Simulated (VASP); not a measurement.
# Na (P6_3/mmc) in VASP: a series of runs

Runs on Na. Level: PBEsol. Tasks: electric field gradients.

Program: VASP 6.6.1. These are calculated values, not measurements. Logs are shortened: lines on timing, memory, paths and dates and some standing lists are left out, and cuts for length are marked.

## 1. The cell of the first run

It takes space group P6_3/mmc (No. 194, hexagonal). The conventional cell has a = 3.767 Å, b = 3.767 Å, c = 6.092 Å, α = 90.00°, β = 90.00°, γ = 120.00°. Within 4.9 Å of Na (site symmetry -6m2) lie 12 Na at 3.74 to 3.77 Å.

This isn't the form of Na at room conditions, which is bcc.

## 2. Electric field gradients, PBEsol (zz strain of -1 %)

INCAR reads:

```
ALGO = Normal
EDIFF = 1E-8
ENCUT = 400
GGA = PS
GGA_COMPAT = False
ISIF = 2
ISMEAR = -1
LASPH = True
LCHARG = False
LEFG = True
LREAL = False
LWAVE = False
NBANDS = 14
NELM = 120
PREC = Accurate
SIGMA = 0.05
```

KPOINTS reads:

```
k-points
0
Gamma
  13 13 7
```

POSCAR reads:

```
Na
1.0
    3.7670009976      0.0000000000      0.0000000000
   -1.8835004988      3.2623185600      0.0000000000
    0.0000000000      0.0000000000      6.0924600000
Na
2
Direct
    0.3333333333      0.6666666667      0.2500000000
    0.6666666667      0.3333333333      0.7500000000
```

Potentials or basis: VASP PAW PBE potentials, release 64 (Na_pv).

Run with:

```sh
cat potpaw_PBE.64/Na_pv/POTCAR > POTCAR
mpirun -np 1 vasp_std > vasp.out
```

OUTCAR:

```text
EDIFF = 1E-8
   ENCUT = 400
   GGA = PS
   ISIF = 2
   ISMEAR = -1
   LASPH = True
   LREAL = False
   NELM = 120
   PREC = Accurate

 ion  position               nearest neighbor table
   1  0.333  0.667  0.250-
   2  0.667  0.333  0.750-

  LATTYP: Found a hexagonal cell.
 ALAT       =     3.7670009976
 C/A-ratio  =     1.6173237023

  Lattice vectors:

 A1 = (   3.7670009976,   0.0000000000,   0.0000000000)
 A2 = (  -1.8835004988,   3.2623185600,   0.0000000000)
 A3 = (   0.0000000000,   0.0000000000,   6.0924600000)

Analysis of symmetry for initial positions (statically):
=====================================================================
 Subroutine PRICEL returns:
 Original cell was already a primitive cell.

 Routine SETGRP: Setting up the symmetry group for a
 hexagonal supercell.

 Subroutine GETGRP returns: Found 24 space group operations
 (whereof 12 operations were pure point group operations)
 out of a pool of 24 trial point group operations.

The static configuration has the point symmetry D_3d.
 The point group associated with its full space group is D_6h.

Analysis of symmetry for dynamics (positions and initial velocities):
=====================================================================
 Subroutine PRICEL returns:
 Original cell was already a primitive cell.

 Routine SETGRP: Setting up the symmetry group for a
 hexagonal supercell.

 Subroutine GETGRP returns: Found 24 space group operations
 (whereof 12 operations were pure point group operations)
 out of a pool of 24 trial point group operations.

The dynamic configuration has the point symmetry D_3d.
 The point group associated with its full space group is D_6h.

 Subroutine INISYM returns: Found 24 space group operations
 (whereof 12 operations are pure point group operations),
 and found     1 'primitive' translations

----------------------------------------------------------------------------------------

                                     Primitive cell

  volume of cell :      74.8712

  direct lattice vectors                    reciprocal lattice vectors
     3.767000998  0.000000000  0.000000000     0.265463163  0.153265229  0.000000000
    -1.883500499  3.262318560  0.000000000     0.000000000  0.306530457  0.000000000
     0.000000000  0.000000000  6.092460000     0.000000000  0.000000000  0.164137311
[... 136 lines left out ...]
 fundamental gap:      0.0347696608
 Fermi energy:         0.2692822106

 k-point     1 :       0.0000    0.0000    0.0000
  band No.  band energies     occupation
      1     -24.5433      2.00000
      2     -24.5134      2.00000
      3     -24.5134      2.00000
      4     -24.5085      2.00000
      5     -24.5085      2.00000
      6     -24.5080      2.00000
      7      -2.9808      2.00000
      8       0.8644      0.00001
      9       1.2940      0.00000
     10      10.1215      0.00000
     11      10.1215      0.00000
     12      10.4671      0.00000
     13      10.4671      0.00000
     14      10.6921      0.00000
[... 377 lines left out ...]
      1     -24.5393      2.00000
      2     -24.5182      2.00000
      3     -24.5147      2.00000
      4     -24.5146      2.00000
      5     -24.5097      2.00000
      6     -24.5093      2.00000
      7      -2.5510      2.00000
      8       0.3313      0.44851
      9       2.6090      0.00000
     10       6.9629      0.00000
     11       8.8001      0.00000
     12       8.9085      0.00000
     13       9.7897      0.00000
     14      10.8631      0.00000

 [... further k-points ...]

------------------------ aborting loop because EDIFF is reached ----------------------------------------

  FORCE on cell =-STRESS in cart. coord.  units (eV):
  Direction    XX          YY          ZZ          XY          YZ          ZX
  --------------------------------------------------------------------------------------
  -------------------------------------------------------------------------------------
  Total       -0.2239505     -0.2239505     -0.1310634      0.0000000     -0.0000000     -0.0000000
  in kB       -4.7923418     -4.7923418     -2.8046399      0.0000000     -0.0000000     -0.0000000
  external PRESSURE =      -4.1297745 kB  Pullay stress =       0.0000000 kB

 VOLUME and BASIS-vectors are now :
 -----------------------------------------------------------------------------
  energy-cutoff  :      400.00
  volume of cell :       74.87
      direct lattice vectors                 reciprocal lattice vectors
     3.767000998  0.000000000  0.000000000     0.265463163  0.153265229  0.000000000
    -1.883500499  3.262318560  0.000000000     0.000000000  0.306530457  0.000000000
     0.000000000  0.000000000  6.092460000     0.000000000  0.000000000  0.164137311

 POSITION                                       TOTAL-FORCE (eV/Angst)
 -----------------------------------------------------------------------------------
     -0.00000      2.17488      1.52311        -0.000000      0.000000     -0.000000
      1.88350      1.08744      4.56935         0.000000      0.000000      0.000000
 -----------------------------------------------------------------------------------
    total drift:                               -0.000000      0.000000      0.000000

  FREE ENERGIE OF THE ION-ELECTRON SYSTEM (eV)
  ---------------------------------------------------
  free  energy   TOTEN  =        -2.7988207549 eV

  energy  without entropy=       -2.7907222088  energy(sigma->0) =       -2.79477148

 Electric field gradients (V/A^2)
---------------------------------------------------------------------
 ion       V_xx      V_yy      V_zz      V_xy      V_xz      V_yz
---------------------------------------------------------------------
   1       0.064     0.066    -0.131     0.002     0.000    -0.000
   2       0.064     0.066    -0.131     0.002    -0.000     0.000
---------------------------------------------------------------------

 Electric field gradients after diagonalization (V/A^2)
 (convention: |V_zz| > |V_xx| > |V_yy|)
----------------------------------------------------------------------
 ion       V_xx      V_yy      V_zz     asymmetry (V_yy - V_xx)/ V_zz
----------------------------------------------------------------------
   1       0.068     0.063    -0.131       0.035
   2       0.068     0.063    -0.131       0.035
----------------------------------------------------------------------

           NMR quadrupolar parameters

 Cq : quadrupolar parameter    Cq=e*Q*V_zz/h
 eta: asymmetry parameters     (V_yy - V_xx)/ V_zz
 Q  : nuclear electric quadrupole moment in mb (millibarn)
----------------------------------------------------------------------
 ion       Cq(MHz)       eta       Q (mb)
----------------------------------------------------------------------
   1      -0.000       0.035       1.000
   2      -0.000       0.035       1.000
----------------------------------------------------------------------
```

OSZICAR:

```text
N       E                     dE             d eps       ncg     rms          rms(c)
DAV:   1     0.933863467770E+02    0.93386E+02   -0.68923E+03  2360   0.809E+02
DAV:   2     0.984507008616E+00   -0.92402E+02   -0.91504E+02  2490   0.254E+02
DAV:   3    -0.275306912933E+01   -0.37376E+01   -0.37350E+01  3000   0.600E+01
DAV:   4    -0.280152040519E+01   -0.48451E-01   -0.48450E-01  2664   0.736E+00
DAV:   5    -0.280256768870E+01   -0.10473E-02   -0.10473E-02  2934   0.111E+00    0.321E-01
DAV:   6    -0.279964829108E+01    0.29194E-02   -0.47415E-03  2964   0.105E+00    0.199E-01
DAV:   7    -0.279890878330E+01    0.73951E-03   -0.42823E-03  2958   0.864E-01    0.652E-02
DAV:   8    -0.279882038805E+01    0.88395E-04   -0.45379E-04  3006   0.373E-01    0.458E-03
DAV:   9    -0.279882094950E+01   -0.56145E-06   -0.43768E-06  2850   0.245E-02    0.176E-03
DAV:  10    -0.279882071625E+01    0.23324E-06   -0.27651E-07  3000   0.831E-03    0.228E-04
DAV:  11    -0.279882074166E+01   -0.25408E-07   -0.15238E-08  1722   0.182E-03    0.123E-04
DAV:  12    -0.279882075547E+01   -0.13807E-07   -0.54225E-09  1542   0.123E-03    0.102E-05
DAV:  13    -0.279882075492E+01    0.54979E-09   -0.82019E-10  1470   0.425E-04
   1 F= -.27988208E+01 E0= -.27947715E+01  d E =-.809855E-02
```

Run time: 25 s. Hardware: 1 thread of Intel Xeon 8481C, shared host; peak memory 0.19 GiB.

What came out:

- Free energy: -2.7988 eV
- Pressure: -0.4 GPa
- Band gap on the k mesh: zero (bands 7 and 8 overlap by 3.32 eV)
- Largest electric field gradient by atom: Na -0.13 V/Å²

Levels at points of the mesh, in eV from the Fermi level:
```csv
k point,band 3,band 4,band 5,band 6,band 7,band 8,band 9,band 10,band 11,band 12
"(0.00, 0.00, 0.00)",-24.78,-24.78,-24.78,-24.78,-3.25,0.60,1.02,9.85,9.85,10.20
```

Caveat: the cell differs from its parent crystal (zz strain of -1 %); without QUAD_EFG the Cq values of the log hold for a quadrupole moment of 1 mb, not for the nuclei; the PAW data sets were made with another functional, which shifts forces and pressure a little.

## 3. Electric field gradients, PBEsol (zz strain of -3 %)

INCAR is that of step 2.

KPOINTS is that of step 2.

Edit POSCAR of step 2 so:

```diff
@@ -4,3 +4,3 @@
    -1.8835004988      3.2623185600      0.0000000000
-    0.0000000000      0.0000000000      6.0924600000
+    0.0000000000      0.0000000000      5.9693800000
 Na
```

Potentials or basis: VASP PAW PBE potentials, release 64 (Na_pv).

Run with:

```sh
cat potpaw_PBE.64/Na_pv/POTCAR > POTCAR
mpirun -np 1 vasp_std > vasp.out
```

OUTCAR:

```text
EDIFF = 1E-8
   ENCUT = 400
   GGA = PS
   ISIF = 2
   ISMEAR = -1
   LASPH = True
   LREAL = False
   NELM = 120
   PREC = Accurate

 ion  position               nearest neighbor table
   1  0.333  0.667  0.250-
   2  0.667  0.333  0.750-

  LATTYP: Found a hexagonal cell.
 ALAT       =     3.7670009976
 C/A-ratio  =     1.5846504962

  Lattice vectors:

 A1 = (   3.7670009976,   0.0000000000,   0.0000000000)
 A2 = (  -1.8835004988,   3.2623185600,   0.0000000000)
 A3 = (   0.0000000000,   0.0000000000,   5.9693800000)

Analysis of symmetry for initial positions (statically):
=====================================================================
 Subroutine PRICEL returns:
 Original cell was already a primitive cell.

 Routine SETGRP: Setting up the symmetry group for a
 hexagonal supercell.

[... 597 lines left out ...]
  energy-cutoff  :      400.00
  volume of cell :       73.36
      direct lattice vectors                 reciprocal lattice vectors
     3.767000998  0.000000000  0.000000000     0.265463163  0.153265229  0.000000000
    -1.883500499  3.262318560  0.000000000     0.000000000  0.306530457  0.000000000
     0.000000000  0.000000000  5.969380000     0.000000000  0.000000000  0.167521585

 POSITION                                       TOTAL-FORCE (eV/Angst)
 -----------------------------------------------------------------------------------
     -0.00000      2.17488      1.49235         0.000000     -0.000000      0.000000
      1.88350      1.08744      4.47703        -0.000000      0.000000     -0.000000
 -----------------------------------------------------------------------------------
    total drift:                               -0.000000      0.000000      0.000000

  FREE ENERGIE OF THE ION-ELECTRON SYSTEM (eV)
  ---------------------------------------------------
  free  energy   TOTEN  =        -2.7982205529 eV

  energy  without entropy=       -2.7897943267  energy(sigma->0) =       -2.79400744

 Electric field gradients (V/A^2)
---------------------------------------------------------------------
 ion       V_xx      V_yy      V_zz      V_xy      V_xz      V_yz
---------------------------------------------------------------------
   1      -0.084    -0.082     0.166     0.002     0.000    -0.000
   2      -0.084    -0.082     0.166     0.002    -0.000     0.000
---------------------------------------------------------------------

 Electric field gradients after diagonalization (V/A^2)
 (convention: |V_zz| > |V_xx| > |V_yy|)
----------------------------------------------------------------------
 ion       V_xx      V_yy      V_zz     asymmetry (V_yy - V_xx)/ V_zz
----------------------------------------------------------------------
   1      -0.085    -0.081     0.166       0.028
   2      -0.085    -0.081     0.166       0.028
----------------------------------------------------------------------

           NMR quadrupolar parameters

 Cq : quadrupolar parameter    Cq=e*Q*V_zz/h
 eta: asymmetry parameters     (V_yy - V_xx)/ V_zz
 Q  : nuclear electric quadrupole moment in mb (millibarn)
----------------------------------------------------------------------
 ion       Cq(MHz)       eta       Q (mb)
----------------------------------------------------------------------
   1       0.000       0.028       1.000
   2       0.000       0.028       1.000
----------------------------------------------------------------------
```

stdout:

```text
POSCAR found type information on POSCAR Na
 POSCAR found :  1 types and       2 ions
 scaLAPACK will be used
 -----------------------------------------------------------------------------
|                                                                             |
|                                                                             |
|     You enforced a specific xc type in the INCAR file but a different       |
|     I HOPE YOU KNOW WHAT YOU ARE DOING!                                     |
|                                                                             |
 -----------------------------------------------------------------------------

 LDA part: xc-table for (Slater+PW92), standard interpolation
 POSCAR, INCAR and KPOINTS ok, starting setup
 FFT: planning ... GRIDC
 FFT: planning ... GRID_SOFT
 FFT: planning ... GRID
 WAVECAR not read
 entering main loop
ion   1

ion   2
```

Run time: 49 s. Hardware: 1 thread of Intel Xeon 8481C, shared host; peak memory 0.19 GiB.

What came out:

```
Free energy                             : -2.7982 eV
Pressure                                : -0.3 GPa
Band gap on the k mesh                  : zero (bands 7 and 8 overlap by 3.29 eV)
Largest electric field gradient by atom : Na +0.17 V/Å²
```

Stress tensor (GPa, compression positive):
```
-0.38  0.00  0.00
 0.00 -0.38  0.00
 0.00  0.00 -0.02
```

Caveat: the cell differs from its parent crystal (zz strain of -3 %); without QUAD_EFG the Cq values of the log hold for a quadrupole moment of 1 mb, not for the nuclei; the PAW data sets were made with another functional, which shifts forces and pressure a little.

[end of part 1 of 2]

The gap in the log of VASP goes by the Fermi energy; the results here count the filled bands.